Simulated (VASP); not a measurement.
# Pb: single point with r2SCAN

Crystal: Pb.

```
Pb
1.0
     5.64231    0.00000    0.00000
    -2.82116    4.88639    0.00000
     0.00000    0.00000    3.40504
Pb
3
Cartesian
  2.8212 4.8864 0.0000
  0.0000 3.2576 1.7025
  2.8212 1.6288 1.7025
```

This isn't the form of Pb at room conditions, which is fcc.

| Item | Value |
| --- | --- |
| Program | VASP 6.6.1 |
| Task | single point |
| Functional | r2SCAN |
| Potentials or basis | VASP PAW PBE potentials, release 64 (Pb_d) |
| Cutoff | 520 eV |
| k mesh | 9 × 9 × 12 |
| Occupations | fermi-dirac, width 0.1 eV |
| Spin | no spin polarisation |
| Dipole correction | no |
| Further INCAR settings | ALGO = Normal; EDIFF = 1e-06; NBANDS = 28 |

```yaml
Pressure: -0.1 GPa
Band_gap_on_the_k_mesh: zero (bands 21 and 22 overlap by 3.89 eV)
```

Stress tensor (GPa, compression positive):
```
-0.05  0.00  0.00
 0.00 -0.05  0.00
 0.00  0.00 -0.21
```

Levels at points of the mesh, in eV from the Fermi level:
| k point | band 18 | band 19 | band 20 | band 21 | band 22 | band 23 | band 24 | band 25 |
| --- | --- | --- | --- | --- | --- | --- | --- | --- |
| (0.00, 0.00, 0.00) | -7.38 | -2.18 | -2.18 | -2.03 | -2.03 | 3.10 | 7.35 | 7.65 |
| (0.00, 0.00, 0.50) | -5.41 | -2.23 | -1.40 | -0.39 | -0.39 | -0.35 | 1.00 | 1.00 |

Run time: 9.3 min on 1 thread of Intel(R) Xeon(R) Platinum 8488C (Sapphire Rapids) (shared host), peak memory 0.33 GiB.

Caveat: the PAW data sets were made with another functional, which shifts forces and pressure a little; spin-orbit coupling is left out, which moves the levels of the heavy elements.
